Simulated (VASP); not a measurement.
# N (Fd-3m) in VASP: further runs

The runs below take N through single point, with PBE.

Program: VASP 6.6.1. These are calculated values, not measurements. Logs are shortened: lines on timing, memory, paths and dates and some standing lists are left out, and cuts for length are marked.

### Step 1. The cell of the first run

Symmetry: Fd-3m, No. 227, cubic system. Conventional cell: a = 4.184 Å, b = 4.184 Å, c = 4.184 Å, α = 90.00°, β = 90.00°, γ = 90.00°. N (site symmetry -43m) has 4 N at 1.81 Å within 2.4 Å.

### Step 2. Single point, PBE

File INCAR:

```
  PREC = Accurate
  ENCUT = 520
  EDIFF = 1E-6
  ISMEAR = -1
  SIGMA = 0.08
  LREAL = F
  LASPH = T
  NELM = 80
  ALGO = Normal
  ISIF = 2
  LWAVE = F
  LCHARG = F
  GGA = PE
  NBANDS = 12
```

File KPOINTS:

```
regular mesh
0
Gamma
  4 4 4
```

File POSCAR:

```
N
1.0
    0.0000000000      2.0920680405      2.0920680405
    2.0920680405      0.0000000000      2.0920680405
    2.0920680405      2.0920680405      0.0000000000
N
2
Direct
    0.0000000000      0.0000000000      0.0000000000
    0.2500000000      0.2500000000      0.2500000000
```

Potentials or basis: VASP PAW PBE potentials, release 64 (N).

Command:

```bash
$ cat potpaw_PBE.64/N/POTCAR > POTCAR
$ mpirun -np 1 vasp_std > vasp.out
```

OUTCAR:

```text
PREC = Accurate
   ENCUT = 520
   EDIFF = 1E-6
   ISMEAR = -1
   LREAL = F
   LASPH = T
   NELM = 80
   ISIF = 2
   GGA = PE

 ion  position               nearest neighbor table
   1  0.000  0.000  0.000-
   2  0.250  0.250  0.250-

  LATTYP: Found a face centered cubic cell.
 ALAT       =     4.1841360810

  Lattice vectors:

 A1 = (   0.0000000000,   2.0920680405,   2.0920680405)
 A2 = (   2.0920680405,   0.0000000000,   2.0920680405)
 A3 = (   2.0920680405,   2.0920680405,   0.0000000000)

Analysis of symmetry for initial positions (statically):
=====================================================================
 Subroutine PRICEL returns:
 Original cell was already a primitive cell.

 Routine SETGRP: Setting up the symmetry group for a
 face centered cubic supercell.

 Subroutine GETGRP returns: Found 48 space group operations
 (whereof 24 operations were pure point group operations)
 out of a pool of 48 trial point group operations.

The static configuration has the point symmetry T_d .
 The point group associated with its full space group is O_h .

Analysis of symmetry for dynamics (positions and initial velocities):
=====================================================================
 Subroutine PRICEL returns:
 Original cell was already a primitive cell.

 Routine SETGRP: Setting up the symmetry group for a
 face centered cubic supercell.

 Subroutine GETGRP returns: Found 48 space group operations
 (whereof 24 operations were pure point group operations)
 out of a pool of 48 trial point group operations.

The dynamic configuration has the point symmetry T_d .
 The point group associated with its full space group is O_h .

 Subroutine INISYM returns: Found 48 space group operations
 (whereof 24 operations are pure point group operations),
 and found     1 'primitive' translations

----------------------------------------------------------------------------------------

                                     Primitive cell

  volume of cell :      18.3129

  direct lattice vectors                    reciprocal lattice vectors
     0.000000000  2.092068041  2.092068041    -0.238997963  0.238997963  0.238997963
     2.092068041  0.000000000  2.092068041     0.238997963 -0.238997963  0.238997963
     2.092068041  2.092068041  0.000000000     0.238997963  0.238997963 -0.238997963

  length of vectors
     2.958630996  2.958630996  2.958630996     0.413956615  0.413956615  0.413956615

  position of ions in fractional coordinates (direct lattice)
     0.000000000  0.000000000  0.000000000
     0.250000000  0.250000000  0.250000000

  ion indices of the primitive-cell ions
   primitive index   ion index
                 1           1
                 2           2

----------------------------------------------------------------------------------------

 KPOINTS: regular mesh

Automatic generation of k-mesh.
 Grid dimensions read from file:
 generate k-points for:    4    4    4

 Generating k-lattice:

  Cartesian coordinates                     Fractional coordinates (reciprocal lattice)
    -0.059749491  0.059749491  0.059749491     0.250000000  0.000000000  0.000000000
     0.059749491 -0.059749491  0.059749491     0.000000000  0.250000000  0.000000000
     0.059749491  0.059749491 -0.059749491     0.000000000  0.000000000  0.250000000

  Length of vectors
     0.103489154  0.103489154  0.103489154

  Shift w.r.t. Gamma in fractional coordinates (k-lattice)
     0.000000000  0.000000000  0.000000000

 Subroutine IBZKPT returns following result:
 ===========================================

 Found      8 irreducible k-points:

 Following reciprocal coordinates:
            Coordinates               Weight
  0.000000  0.000000  0.000000      1.000000
  0.250000  0.000000  0.000000      8.000000
  0.500000  0.000000  0.000000      4.000000
  0.250000  0.250000  0.000000      6.000000
  0.500000  0.250000  0.000000     24.000000
 -0.250000  0.250000  0.000000     12.000000
  0.500000  0.500000  0.000000      3.000000
 -0.250000  0.500000  0.250000      6.000000
   k-points           NKPTS =      8   k-points in BZ     NKDIM =      8   number of bands    NBANDS=     12
   number of dos      NEDOS =    301   number of ions     NIONS =      2
   total plane-waves  NPLWV =  13824
   dimension x,y,z NGX =    24 NGY =   24 NGZ =   24
   dimension x,y,z NGXF=    48 NGYF=   48 NGZF=   48
   ions per type =               2
   NGX,Y,Z   is equivalent  to a cutoff of  13.49, 13.49, 13.49 a.u.
   NGXF,Y,Z  is equivalent  to a cutoff of  26.97, 26.97, 26.97 a.u.
 SYSTEM =  unknown system
   PREC   = accura    normal or accurate (medium, high low for compatibility)
   ISTART =      0    job   : 0-new  1-cont  2-samecut
   ICHARG =      2    charge: 1-file 2-atom 10-const
   ISPIN  =      1    spin polarized calculation?
   LNONCOLLINEAR =      F non collinear calculations
   LSORBIT =      F    spin-orbit coupling
   LASPH  =      T    aspherical Exc in radial PAW
   ENCUT  =  520.0 eV  38.22 Ry    6.18 a.u.   5.50  5.50  5.50*2*pi/ulx,y,z
   NELM   =     80;   NELMIN=  2; NELMDL= -5     # of ELM steps
   EDIFF  = 0.1E-05   stopping-criterion for ELM
   LREAL  =      F    real-space projection
   EDIFFG = 0.1E-04   stopping-criterion for IOM
   NSW    =      0    number of steps for IOM
   IBRION =     -1    ionic relax: 0-MD 1-quasi-New 2-CG
   NFREE  =      0    steps in history (QN), initial steepest desc. (CG)
   ISIF   =      2    stress and relaxation
   ISYM   =      2    0-nonsym 1-usesym 2-fastsym
   POTIM  = 0.5000    time-step for ionic-motion
   TEBEG  =    0.0;   TEEND  =   0.0 temperature during run
   PSTRESS=    0.0 pullay stress
   NELECT =      10.0000    total number of electrons
   NUPDOWN=      -1.0000    fix difference up-down
   EMIN   =  10.00;   EMAX   =-10.00  energy-range for DOS
   EFERMI =   0.00;   METHOD = LEGACY
   ISMEAR =    -1;   SIGMA  =   0.08  broadening in eV -4-tet -1-fermi 0-gaus
   EFERMI_NEDOS =   21; number of points for ismear=-14 and -15
   IALGO  =     38    algorithm
   IMIX   =      4    mixing-type and parameters
     AMIX     =   0.40;   BMIX     =  1.00
     AMIX_MAG =   1.60;   BMIX_MAG =  1.00
  volume/ion in A,a.u.               =       9.16        61.79
  Fermi-wavevector in a.u.,A,eV,Ry     =   1.338101  2.528645 24.361441  1.790515
  Thomas-Fermi vector in A             =   2.466598
   LORBIT       =      0    0 simple, 1 ext, 2 COOP (PROOUT), +10 PAW based schemes
   GGA     = PE    functional components
   LHFCALC =     F    Hartree Fock is set to
   AEXX    =    0.0000 exact exchange contribution
   IVDW    =     0    specifies the selected vdW correction
   LEPSILON=     F    determine dielectric tensor
   LRPA    =     F    only Hartree local field effects (RPA)
 non-spin polarized calculation
  energy-cutoff  :      520.00
  volume of cell :       18.31
 maximum number of plane-waves:       531
 NGX is ok and might be reduce to    24
   NGX = 11   NGY = 11   NGZ = 11

 number of electron      10.0000001 magnetization

 Free energy of the ion-electron system (eV)
  ---------------------------------------------------
  ext. energy  EPLUGINS =         0.00000000
  ---------------------------------------------------
  free energy    TOTEN  =       -10.61196134 eV

  energy without entropy =      -10.59623025  energy(sigma->0) =      -10.60409580

 E-fermi :   3.8846     XC(G=0): -11.0059

 val. band max:        3.8598218154   @ k =   0.2500   0.2500   0.0000
 cond. band min:       4.8133817157   @ k =   0.0000   0.0000   0.0000
 fundamental gap:      0.9535599003
 Fermi energy:         3.8846080135

 k-point     1 :       0.0000    0.0000    0.0000
  band No.  band energies     occupation
      1     -16.1877      2.00000
      2      -1.7619      2.00000
      3       0.6989      2.00000
      4       0.6989      2.00000
      5       0.6989      2.00000
      6       4.8134      0.00002
      7       4.8134      0.00002
      8       4.8134      0.00002
      9      15.1690      0.00000
     10      26.5630      0.00000
     11      26.5636      0.00000
     12      26.8289      0.00000

 k-point     2 :       0.2500    0.0000    0.0000
  band No.  band energies     occupation
      1     -15.1618      2.00000
      2      -5.6098      2.00000
      3      -0.1285      2.00000
      4      -0.1285      2.00000
      5       1.2697      2.00000
      6       5.8565      0.00000
      7       5.8565      0.00000
      8       6.7670      0.00000
      9      16.6939      0.00000
     10      23.1012      0.00000
     11      23.2794      0.00000
     12      23.2794      0.00000

 k-point     3 :       0.5000    0.0000    0.0000
  band No.  band energies     occupation
      1     -13.4044      2.00000
      2      -8.9345      2.00000
      3      -0.7095      2.00000
      4      -0.7095      2.00000
      5       0.9228      2.00000
      6       6.5555      0.00000
      7       6.5555      0.00000
      8       8.9352      0.00000
      9      17.9314      0.00000
     10      20.1932      0.00000
     11      23.4543      0.00000
     12      23.4543      0.00000

 k-point     4 :       0.2500    0.2500    0.0000
  band No.  band energies     occupation
      1     -14.7908      2.00000
      2      -5.9778      2.00000
      3      -1.2041      2.00000
      4      -1.2041      2.00000
      5       3.4804      1.98730
      6       3.8598      1.15369
      7       7.2539      0.00000
      8       7.2539      0.00000
      9      17.2372      0.00000
     10      18.3288      0.00000
     11      28.6807      0.00000
     12      28.8343      0.00000

 k-point     5 :       0.5000    0.2500    0.0000
  band No.  band energies     occupation
      1     -12.8278      2.00000
      2      -9.0295      2.00000
      3      -2.9480      2.00000
      4      -1.6502      2.00000
      5       3.4648      1.98954
      6       5.7135      0.00000
      7       7.9526      0.00000
      8       8.4172      0.00000
      9      17.1245      0.00000
     10      18.2285      0.00000
     11      25.2551      0.00000
     12      27.1957      0.00000

 k-point     6 :      -0.2500    0.2500    0.0000
  band No.  band energies     occupation
      1     -13.6294      2.00000
      2      -7.9884      2.00000
      3      -3.0287      2.00000
      4      -0.7684      2.00000
      5       3.1035      1.99989
      6       6.7389      0.00000
      7       6.7941      0.00000
      8       7.8579      0.00000
      9      17.0584      0.00000
     10      19.8748      0.00000
     11      22.2029      0.00000
     12      27.8646      0.00000

 k-point     7 :       0.5000    0.5000    0.0000
  band No.  band energies     occupation
      1     -11.0079      2.00000
      2     -11.0079      2.00000
      3      -2.3728      2.00000
      4      -2.3728      2.00000
      5       3.6481      1.90108
      6       3.6481      1.90108
      7       9.1150      0.00000
      8       9.1150      0.00000
      9      17.3703      0.00000
     10      17.3703      0.00000
     11      28.3854      0.00000
     12      28.3854      0.00000

 k-point     8 :      -0.2500    0.5000    0.2500
  band No.  band energies     occupation
      1     -10.9196      2.00000
      2     -10.9196      2.00000
      3      -3.0682      2.00000
      4      -3.0682      2.00000
      5       5.3819      0.00000
      6       5.3819      0.00000
      7       8.2238      0.00000
      8       8.2238      0.00000
      9      17.1624      0.00000
     10      17.1624      0.00000
     11      26.7779      0.00000
     12      26.7779      0.00000

------------------------ aborting loop because EDIFF is reached ----------------------------------------

  FORCE on cell =-STRESS in cart. coord.  units (eV):
  Direction    XX          YY          ZZ          XY          YZ          ZX
  --------------------------------------------------------------------------------------
  -------------------------------------------------------------------------------------
  Total       -0.4392858     -0.4392858     -0.4392858      0.0000000      0.0000000     -0.0000000
  in kB      -38.4326481    -38.4326481    -38.4326481      0.0000000      0.0000000     -0.0000000
  external PRESSURE =     -38.4326481 kB  Pullay stress =       0.0000000 kB

 VOLUME and BASIS-vectors are now :
 -----------------------------------------------------------------------------
  energy-cutoff  :      520.00
  volume of cell :       18.31
      direct lattice vectors                 reciprocal lattice vectors
     0.000000000  2.092068041  2.092068041    -0.238997963  0.238997963  0.238997963
     2.092068041  0.000000000  2.092068041     0.238997963 -0.238997963  0.238997963
     2.092068041  2.092068041  0.000000000     0.238997963  0.238997963 -0.238997963

 POSITION                                       TOTAL-FORCE (eV/Angst)
 -----------------------------------------------------------------------------------
      0.00000      0.00000      0.00000        -0.000000     -0.000000     -0.000000
      1.04603      1.04603      1.04603         0.000000      0.000000      0.000000
 -----------------------------------------------------------------------------------
    total drift:                               -0.000000      0.000000      0.000000

  FREE ENERGIE OF THE ION-ELECTRON SYSTEM (eV)
  ---------------------------------------------------
  free  energy   TOTEN  =       -10.6119613387 eV

  energy  without entropy=      -10.5962302529  energy(sigma->0) =      -10.60409580
```

It took 4.7 s on 1 thread of Intel Xeon 8259CL, shared host; peak memory 0.12 GiB.

What came out:

* Free energy: -10.6120 eV
* Pressure: -3.8 GPa
* Band gap on the k mesh: zero (bands 5 and 6 overlap by 1.73 eV)

Caveat: the k points lie up to 0.65 Å⁻¹ apart, too coarse for converged energies and pressures of a metal.

### Step 3. Single point, PBE

File INCAR:

```
PREC = Accurate ; ENCUT = 520
EDIFF = 1E-6 ; ISMEAR = -1
SIGMA = 0.08 ; LREAL = False
LASPH = True ; NELM = 100
ALGO = Normal ; ISIF = 2
LWAVE = False ; LCHARG = False
GGA = PE ; NBANDS = 12
```

File KPOINTS:

```
Automatic mesh
0
Gamma
  6 6 6
```

POSCAR is that of step 2.

Potentials or basis: VASP PAW PBE potentials, release 64 (N).

Command:

```bash
$ cat potpaw_PBE.64/N/POTCAR > POTCAR
$ mpirun -np 1 vasp_std > vasp.out
```

Run time: 7 s. Hardware: 1 thread of Intel Xeon 8259CL, shared host; peak memory 0.12 GiB.

The run converged. Its results:

```yaml
Free_energy: -10.4210 eV
Pressure: 1.1 GPa
Band_gap_on_the_k_mesh: zero (bands 5 and 6 overlap by 1.25 eV)
```

Levels at points of the mesh, in eV from the Fermi level:
| k point | band 2 | band 3 | band 4 | band 5 | band 6 | band 7 | band 8 | band 9 |
| --- | --- | --- | --- | --- | --- | --- | --- | --- |
| (0.00, 0.00, 0.00) | -6.11 | -3.66 | -3.66 | -3.66 | 0.45 | 0.45 | 0.45 | 10.80 |
| (0.50, 0.00, 0.00) | -13.30 | -5.07 | -5.07 | -3.44 | 2.20 | 2.20 | 4.59 | 13.57 |
| (0.50, 0.50, 0.00) | -15.37 | -6.74 | -6.74 | -0.72 | -0.72 | 4.77 | 4.77 | 13.00 |

Caveat: the k points lie up to 0.43 Å⁻¹ apart, too coarse for converged energies and pressures of a metal.
